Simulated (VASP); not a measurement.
# Pd2C (Fm-3m) in VASP: single point with PBE

Aim: the single point of Pd2C with PBE.

Program: VASP 6.6.1. These are calculated values, not measurements. Logs are shortened: lines on timing, memory, paths and dates and some standing lists are left out, and cuts for length are marked.

### Step 1. The cell of the first run

Symmetry: Fm-3m, No. 225, cubic system. Conventional cell: a = 5.352 Å, b = 5.352 Å, c = 5.352 Å, α = 90.00°, β = 90.00°, γ = 90.00°. Pd (site symmetry -43m) has 4 C at 2.32 Å and 6 Pd at 2.68 Å within 3.1 Å. Within 3.1 Å of C (site symmetry m-3m) lie 8 Pd at 2.32 Å.

The cell was generated, and may not be a known phase.

### Step 2. Single point, PBE, collinear spin

Input file INCAR:

```
SYSTEM = Pd2C
  PREC = Accurate
  ENCUT = 600
  EDIFF = 1E-6
  ISMEAR = 0
  SIGMA = 0.1
  LREAL = .FALSE.
  LASPH = .TRUE.
  NELM = 200
  ALGO = Normal
  ISIF = 2
  LWAVE = .FALSE.
  LCHARG = .TRUE.
  ISPIN = 2
  MAGMOM = 1 1 0
  LORBIT = 11
  LMAXMIX = 4
  GGA = PE
  LELF = .TRUE.
  LVHAR = .TRUE.
  NBANDS = 23
  GGA_COMPAT = .FALSE.
```

Input file KPOINTS:

```
Automatic mesh
0
G
  6 6 6
  0 0 0
```

Input file POSCAR:

```
Pd2C
1.0
    0.0000000000      2.6757844755      2.6757844755
    2.6757844755      0.0000000000      2.6757844755
    2.6757844755      2.6757844755      0.0000000000
Pd C
2 1
Direct
    0.2500000000      0.2500000000      0.2500000000
    0.7500000000      0.7500000000      0.7500000000
    0.0000000000      0.0000000000      0.0000000000
```

Potentials or basis: VASP PAW PBE potentials, release 64 (Pd, C).

Run with:

```bash
> cat potpaw_PBE.64/Pd/POTCAR potpaw_PBE.64/C/POTCAR > POTCAR
> mpirun -np 1 vasp_std > vasp.out
```

OUTCAR:

```text
SYSTEM = Pd2C
   PREC = Accurate
   ENCUT = 600
   EDIFF = 1E-6
   ISMEAR = 0
   LREAL = .FALSE.
   LASPH = .TRUE.
   NELM = 200
   ISIF = 2
   ISPIN = 2
   LORBIT = 11
   GGA = PE

 ion  position               nearest neighbor table
   1  0.250  0.250  0.250-   3 2.32   3 2.32   3 2.32   3 2.32   2 2.68   2 2.68   2 2.68   2 2.68
                             2 2.68   2 2.68
   2  0.750  0.750  0.750-   3 2.32   3 2.32   3 2.32   3 2.32   1 2.68   1 2.68   1 2.68   1 2.68
                             1 2.68   1 2.68
   3  0.000  0.000  0.000-   2 2.32   2 2.32   2 2.32   1 2.32   1 2.32   1 2.32   2 2.32   1 2.32

  LATTYP: Found a face centered cubic cell.
 ALAT       =     5.3515689510

  Lattice vectors:

 A1 = (   0.0000000000,   2.6757844755,   2.6757844755)
 A2 = (   2.6757844755,   0.0000000000,   2.6757844755)
 A3 = (   2.6757844755,   2.6757844755,   0.0000000000)

Analysis of symmetry for initial positions (statically):
=====================================================================
 Subroutine PRICEL returns:
 Original cell was already a primitive cell.

 Routine SETGRP: Setting up the symmetry group for a
 face centered cubic supercell.

 Subroutine GETGRP returns: Found 48 space group operations
 (whereof 48 operations were pure point group operations)
 out of a pool of 48 trial point group operations.

The static configuration has the point symmetry O_h .

Analysis of symmetry for dynamics (positions and initial velocities):
=====================================================================
 Subroutine PRICEL returns:
 Original cell was already a primitive cell.

 Routine SETGRP: Setting up the symmetry group for a
 face centered cubic supercell.

 Subroutine GETGRP returns: Found 48 space group operations
 (whereof 48 operations were pure point group operations)
 out of a pool of 48 trial point group operations.

The dynamic configuration has the point symmetry O_h .

Analysis of structural, dynamic, and magnetic symmetry:
=====================================================================
 Subroutine PRICEL returns:
 Original cell was already a primitive cell.

 Routine SETGRP: Setting up the symmetry group for a
 face centered cubic supercell.

 Subroutine GETGRP returns: Found 48 space group operations
 (whereof 48 operations were pure point group operations)
 out of a pool of 48 trial point group operations.

The overall configuration has the point symmetry O_h .

 Subroutine INISYM returns: Found 48 space group operations
 (whereof 48 operations are pure point group operations),
 and found     1 'primitive' translations

----------------------------------------------------------------------------------------

                                     Primitive cell

  volume of cell :      38.3163

  direct lattice vectors                    reciprocal lattice vectors
     0.000000000  2.675784475  2.675784475    -0.186861089  0.186861089  0.186861089
     2.675784475  0.000000000  2.675784475     0.186861089 -0.186861089  0.186861089
     2.675784475  2.675784475  0.000000000     0.186861089  0.186861089 -0.186861089

  length of vectors
     3.784130695  3.784130695  3.784130695     0.323652899  0.323652899  0.323652899

  position of ions in fractional coordinates (direct lattice)
     0.250000000  0.250000000  0.250000000
     0.750000000  0.750000000  0.750000000
     0.000000000  0.000000000  0.000000000

  ion indices of the primitive-cell ions
   primitive index   ion index
                 1           1
                 2           2
                 3           3

----------------------------------------------------------------------------------------

 KPOINTS: Automatic mesh

Automatic generation of k-mesh.
 Grid dimensions read from file:
 generate k-points for:    6    6    6

 Generating k-lattice:

  Cartesian coordinates                     Fractional coordinates (reciprocal lattice)
    -0.031143515  0.031143515  0.031143515     0.166666667  0.000000000  0.000000000
     0.031143515 -0.031143515  0.031143515     0.000000000  0.166666667  0.000000000
     0.031143515  0.031143515 -0.031143515     0.000000000  0.000000000  0.166666667

  Length of vectors
     0.053942150  0.053942150  0.053942150

  Shift w.r.t. Gamma in fractional coordinates (k-lattice)
     0.000000000  0.000000000  0.000000000

 Subroutine IBZKPT returns following result:
 ===========================================

 Found     16 irreducible k-points:

 Following reciprocal coordinates:
            Coordinates               Weight
  0.000000  0.000000  0.000000      1.000000
  0.166667  0.000000  0.000000      8.000000
  0.333333  0.000000  0.000000      8.000000
  0.500000  0.000000  0.000000      4.000000
  0.166667  0.166667  0.000000      6.000000
  0.333333  0.166667  0.000000     24.000000
[... 8 lines left out ...]
 -0.333333  0.333333  0.166667     24.000000
 -0.333333  0.500000  0.166667     12.000000
   k-points           NKPTS =     16   k-points in BZ     NKDIM =     16   number of bands    NBANDS=     23
   number of dos      NEDOS =    301   number of ions     NIONS =      3
   total plane-waves  NPLWV =  27000
   dimension x,y,z NGX =    30 NGY =   30 NGZ =   30
   dimension x,y,z NGXF=    60 NGYF=   60 NGZF=   60
   ions per type =               2   1
   NGX,Y,Z   is equivalent  to a cutoff of  13.18, 13.18, 13.18 a.u.
   NGXF,Y,Z  is equivalent  to a cutoff of  26.36, 26.36, 26.36 a.u.
 SYSTEM =  Pd2C
   PREC   = accura    normal or accurate (medium, high low for compatibility)
   ISTART =      0    job   : 0-new  1-cont  2-samecut
   ICHARG =      2    charge: 1-file 2-atom 10-const
   ISPIN  =      2    spin polarized calculation?
   LNONCOLLINEAR =      F non collinear calculations
   LSORBIT =      F    spin-orbit coupling
   LASPH  =      T    aspherical Exc in radial PAW
   ENCUT  =  600.0 eV  44.10 Ry    6.64 a.u.   7.56  7.56  7.56*2*pi/ulx,y,z
   NELM   =    200;   NELMIN=  2; NELMDL= -5     # of ELM steps
   EDIFF  = 0.1E-05   stopping-criterion for ELM
   LREAL  =      F    real-space projection
   EDIFFG = 0.1E-04   stopping-criterion for IOM
   NSW    =      0    number of steps for IOM
   IBRION =     -1    ionic relax: 0-MD 1-quasi-New 2-CG
   NFREE  =      0    steps in history (QN), initial steepest desc. (CG)
   ISIF   =      2    stress and relaxation
   ISYM   =      2    0-nonsym 1-usesym 2-fastsym
   POTIM  = 0.5000    time-step for ionic-motion
   TEBEG  =    0.0;   TEEND  =   0.0 temperature during run
   PSTRESS=    0.0 pullay stress
   NELECT =      24.0000    total number of electrons
   NUPDOWN=      -1.0000    fix difference up-down
   EMIN   =  10.00;   EMAX   =-10.00  energy-range for DOS
   EFERMI =   0.00;   METHOD = LEGACY
   ISMEAR =     0;   SIGMA  =   0.10  broadening in eV -4-tet -1-fermi 0-gaus
   EFERMI_NEDOS =   21; number of points for ismear=-14 and -15
   IALGO  =     38    algorithm
   IMIX   =      4    mixing-type and parameters
     AMIX     =   0.40;   BMIX     =  1.00
     AMIX_MAG =   1.60;   BMIX_MAG =  1.00
  volume/ion in A,a.u.               =      12.77        86.19
  Fermi-wavevector in a.u.,A,eV,Ry     =   1.400718  2.646974 26.694788  1.962012
  Thomas-Fermi vector in A             =   2.523651
   LORBIT       =     11    0 simple, 1 ext, 2 COOP (PROOUT), +10 PAW based schemes
   GGA     = PE    functional components
   LHFCALC =     F    Hartree Fock is set to
   AEXX    =    0.0000 exact exchange contribution
   IVDW    =     0    specifies the selected vdW correction
   LEPSILON=     F    determine dielectric tensor
   LRPA    =     F    only Hartree local field effects (RPA)
 spin polarized calculation
 Gauss-broadening in eV      SIGMA  =   0.10
  energy-cutoff  :      600.00
  volume of cell :       38.32
 maximum number of plane-waves:      1303
   NGX = 15   NGY = 15   NGZ = 15

 number of electron      23.9999995 magnetization      -0.0001492

 number of electron      23.9999995 magnetization       0.0008824

 Free energy of the ion-electron system (eV)
  ---------------------------------------------------
  ext. energy  EPLUGINS =         0.00000000
  ---------------------------------------------------
  free energy    TOTEN  =       -17.12695106 eV

  energy without entropy =      -17.11225112  energy(sigma->0) =      -17.11960109

 E-fermi :   9.8287     XC(G=0): -12.6910

 val. band max:        9.7885851921   @ k =   0.5000   0.5000   0.0000
 cond. band min:       9.8310824157   @ k =  -0.3333   0.5000   0.1667
 fundamental gap:      0.0424972236
 Fermi energy:         9.8286959325

 spin component 1

 k-point     1 :       0.0000    0.0000    0.0000
  band No.  band energies     occupation
      1      -3.1378      1.00000
      2       2.8498      1.00000
      3       2.8498      1.00000
      4       2.8498      1.00000
      5       3.9638      1.00000
      6       3.9638      1.00000
[... 15 lines left out ...]
     22      26.3282      0.00000
     23      26.9261      0.00000
[... 366 lines left out ...]
  band No.  band energies     occupation
      1      -1.8943      1.00000
      2       3.0858      1.00000
      3       4.1576      1.00000
      4       4.4799      1.00000
      5       4.8763      1.00000
      6       5.4635      1.00000
[... 15 lines left out ...]
     22      26.8467      0.00000
     23      28.3124      0.00000
 Fermi energy:         9.8286959325

 spin component 2

 k-point     1 :       0.0000    0.0000    0.0000
  band No.  band energies     occupation
      1      -3.1375      1.00000
      2       2.8500      1.00000
      3       2.8500      1.00000
      4       2.8500      1.00000
      5       3.9640      1.00000
      6       3.9640      1.00000
[... 15 lines left out ...]
     22      26.3279      0.00000
     23      26.9262      0.00000
[... 367 lines left out ...]
      1      -1.8938      1.00000
      2       3.0860      1.00000
      3       4.1578      1.00000
      4       4.4800      1.00000
      5       4.8765      1.00000
      6       5.4637      1.00000
[... 15 lines left out ...]
     22      26.8466      0.00000
     23      28.3125      0.00000

------------------------ aborting loop because EDIFF is reached ----------------------------------------

  FORCE on cell =-STRESS in cart. coord.  units (eV):
  Direction    XX          YY          ZZ          XY          YZ          ZX
  --------------------------------------------------------------------------------------
  -------------------------------------------------------------------------------------
  Total       -0.0558433     -0.0558433     -0.0558433     -0.0000000     -0.0000000     -0.0000000
  in kB       -2.3350612     -2.3350612     -2.3350612     -0.0000000     -0.0000000     -0.0000000
  external PRESSURE =      -2.3350612 kB  Pullay stress =       0.0000000 kB

 VOLUME and BASIS-vectors are now :
 -----------------------------------------------------------------------------
  energy-cutoff  :      600.00
  volume of cell :       38.32
      direct lattice vectors                 reciprocal lattice vectors
     0.000000000  2.675784475  2.675784475    -0.186861089  0.186861089  0.186861089
     2.675784475  0.000000000  2.675784475     0.186861089 -0.186861089  0.186861089
     2.675784475  2.675784475  0.000000000     0.186861089  0.186861089 -0.186861089

 POSITION                                       TOTAL-FORCE (eV/Angst)
 -----------------------------------------------------------------------------------
      1.33789      1.33789      1.33789         0.000000      0.000000     -0.000000
      4.01368      4.01368      4.01368        -0.000000     -0.000000      0.000000
      0.00000      0.00000      0.00000         0.000000      0.000000      0.000000
 -----------------------------------------------------------------------------------
    total drift:                               -0.000000      0.000000      0.000000

  FREE ENERGIE OF THE ION-ELECTRON SYSTEM (eV)
  ---------------------------------------------------
  free  energy   TOTEN  =       -17.1269510562 eV

  energy  without entropy=      -17.1122511211  energy(sigma->0) =      -17.11960109

 total charge

# of ion       s       p       d       tot
------------------------------------------
    1        0.439   0.576   8.537   9.551
    2        0.439   0.576   8.537   9.551
    3        0.887   1.230   0.000   2.116
--------------------------------------------------
tot          1.764   2.381  17.074  21.218

 magnetization (x)

# of ion       s       p       d       tot
------------------------------------------
    1        0.000   0.000   0.000   0.000
    2        0.000   0.000   0.000   0.000
    3        0.000   0.000   0.000   0.000
--------------------------------------------------
tot          0.000   0.000   0.000   0.000
```

It took 22 s on 1 thread of Intel Xeon 8481C, shared host; peak memory 0.2 GiB.

Results:

```
Free energy                                           : -17.1270 eV
Pressure                                              : -0.2 GPa
Band gap on the k mesh                                : zero (filled and empty bands overlap)
Net moment                                            : 0.00 μB per cell
Valence electrons inside the program's atomic spheres : Pd 9.55; C 2.12
```

The gap in the log of VASP goes by the Fermi energy; the results here count the filled bands.